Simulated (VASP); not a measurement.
**Ti: single point with PBE+D3(BJ)**

The system is Ti.

```
Ti
1.0
     3.73126    0.00000    0.00000
    -1.86563    3.23136    0.00000
     0.00000    0.00000   12.18542
Ti
4
Cartesian
  0.0000 0.0000 0.0000
  0.0000 2.1542 3.0464
  0.0000 0.0000 6.0927
  1.8656 1.0771 9.1391
```

```yaml
Program: VASP 6.6.1
Task: single point
Functional: PBE
Dispersion: D3(BJ)
Potentials_or_basis: VASP PAW PBE potentials, release 64 (Ti_sv)
Cutoff: 520 eV
k_mesh: 6 × 6 × 2
Occupations: gaussian, width 0.1 eV
Spin: no spin polarisation
Dipole_correction: no
Further_INCAR_settings: ALGO = Normal; EDIFF = 1e-06; NBANDS = 32
```

```json
{
  "Pressure": "-19.5 GPa",
  "Band gap on the k mesh": "zero (bands 24 and 25 overlap by 0.45 eV)",
  "Dispersion energy per atom": "-0.266 eV"
}
```

Stress tensor (GPa, compression positive):
```
-19.37   0.00   0.00
  0.00 -19.37   0.00
  0.00   0.00 -19.72
```

Levels at points of the mesh, in eV from the Fermi level:
```
           k point  band 22  band 23  band 24  band 25  band 26  band 27
(0.00, 0.00, 0.00)     0.03     0.11     0.29     0.29     0.29     0.31
(0.50, 0.00, 0.00)    -0.47    -0.38    -0.14     0.06     0.30     0.36
(0.00, 0.00, 0.50)    -0.05     0.21     0.21     0.33     0.33     0.33
(0.50, 0.00, 0.50)    -0.52    -0.19    -0.19     0.24     0.24     0.41
```

It took 2.9 min on 1 thread of Intel Xeon 8259CL, on a shared host, peak memory 0.27 GiB.

Caveat: the cell stands under tension.
